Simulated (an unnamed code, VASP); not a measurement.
# Ga: VASP beside the unnamed code

Contents of INCAR:

```
SYSTEM = Ga
PREC = Accurate ; ENCUT = 520
EDIFF = 1E-8 ; ISMEAR = -1
SIGMA = 0.03 ; LREAL = .False.
LASPH = .True. ; NELM = 100
ALGO = Normal ; ISIF = 2
LWAVE = .False. ; LCHARG = .False.
LEFG = .True. ; NBANDS = 20
```

The input KPOINTS:

```
regular mesh
0
Gamma
  14 14 11
  0 0 0
```

POSCAR

```
Ga
1.0
    1.3830000000     -4.0265000000      0.0000000000
    1.3830000000      4.0265000000      0.0000000000
   -0.1174500000      0.0000000000      3.3299300000
Ga
2
Direct
    0.8690000000      0.1310000000      0.2500000000
    0.1310000000      0.8690000000      0.7500000000
```

Input for the unnamed code:

```yaml
crystal:
  lattice:
    - [1.383, -4.0265, 0.0]
    - [1.383, 4.0265, 0.0]
    - [-0.11745, 0.0, 3.32993]
  atoms:
    - { symbol: Ga, position: [0.869, 0.131, 0.25] }
    - { symbol: Ga, position: [0.131, 0.869, 0.75] }
kpoints:
  mp_grid: { grid: [14, 14, 11] }
  band_path:
    path:
      - [0.0, 0.0, 0.0]
      - [-0.5, 0.5, 0.0]
      - [-0.5, 0.5, 0.5]
      - [0.0, 0.0, 0.5]
      - [0.0, 0.0, 0.0]
      - [-0.5, 0.0, 0.5]
      - [0.0, 0.0, 0.0]
      - [-0.5, 0.0, 0.0]
    npoints: 5
scf:
  occupations: { method: fermi_dirac, width: 0.03 }
hamiltonian:
  xc: lda
  pseudopotentials: { kind: paw }
output:
  forces: true
  stress: true
  eigenvalues: true
  efg: { contact_densities: true }
```

Alike in both runs: task electric field gradients; functional LDA; k mesh 14 × 14 × 11; occupations fermi-dirac, width 0.03 eV; no spin polarisation.

|  | VASP | unnamed code |
| --- | --- | --- |
| version | VASP 6.6.1 | unnamed code |
| potentials or method | VASP PAW LDA potentials, release 64 (Ga_d) | PAW with the unnamed code's default frozen-core files, scalar-relativistic |
| plane-wave cutoff (eV) | 520 | 420 |
| valence electrons in the cell | 26 | 26 |

```tsv
	VASP	unnamed code	unnamed code less VASP
pressure (GPa)	-3.8	-3.9	-0.10
traceless stress, the component that is largest in VASP (GPa)	0.27	0.28	+0.007
rms of the force components (eV/Å)	0.097	0.095	-0.0015
size of Vzz on the site where it differs most (V/Å²)	25.2	26.1	+0.89
```

LDA's correlation is that of Perdew and Zunger in VASP and of Perdew and Wang (1992) in the unnamed code. Atom by atom the forces differ by 0.001 eV/Å (rms over components).
